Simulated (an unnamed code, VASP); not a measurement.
# Sc in VASP and in the unnamed code

```
Sc
1.0
     3.22958    0.00000    0.00000
    -1.61479    2.79690    0.00000
     0.00000    0.00000    4.98623
Sc
2
Direct
  0.33333 0.66667 0.25000
  0.66667 0.33333 0.75000
```

Alike in both runs: functional LDA; k mesh 12 × 12 × 8; occupations gaussian, width 0.1 eV; no spin polarisation.

The unnamed code relaxed the structure, and its values are those at the end. VASP's run is a single point on that final structure, the one shown.

|  | VASP | unnamed code |
| --- | --- | --- |
| version | VASP 6.6.1 | unnamed code |
| potentials or method | VASP PAW LDA potentials, release 64 (Sc_sv) | scalar-relativistic, plane waves, PAW |
| plane-wave cutoff (eV) | 520 | 420 |
| valence electrons in the cell | 22 | 22 |

```tsv
	VASP	unnamed code	unnamed code less VASP
gap on the k mesh at the Fermi level (eV)	none	none	-
pressure (GPa)	0.1	0.0	-0.09
```

The unnamed code warns that its potentials were made for another functional, while VASP's fit it. LDA's correlation is that of Perdew and Zunger in VASP and of Perdew and Wang (1992) in the unnamed code. A gap of «none» marks a metal or a gap that the smearing closes.

Cost of the runs:

- unnamed code: 3.4 s of wall time on 4 threads of an Intel Xeon 6975P-C (Granite Rapids), started by `dft run input.yaml --threads 4 --pin off --max-ram 10240MiB --backend cpu --events-out ev --progress --plain --runs-dir out`.

Each run was timed once on a host shared with other jobs, which can slow it. The unnamed code's time covers its whole relaxation, of 5 steps. The unnamed code was a development build.
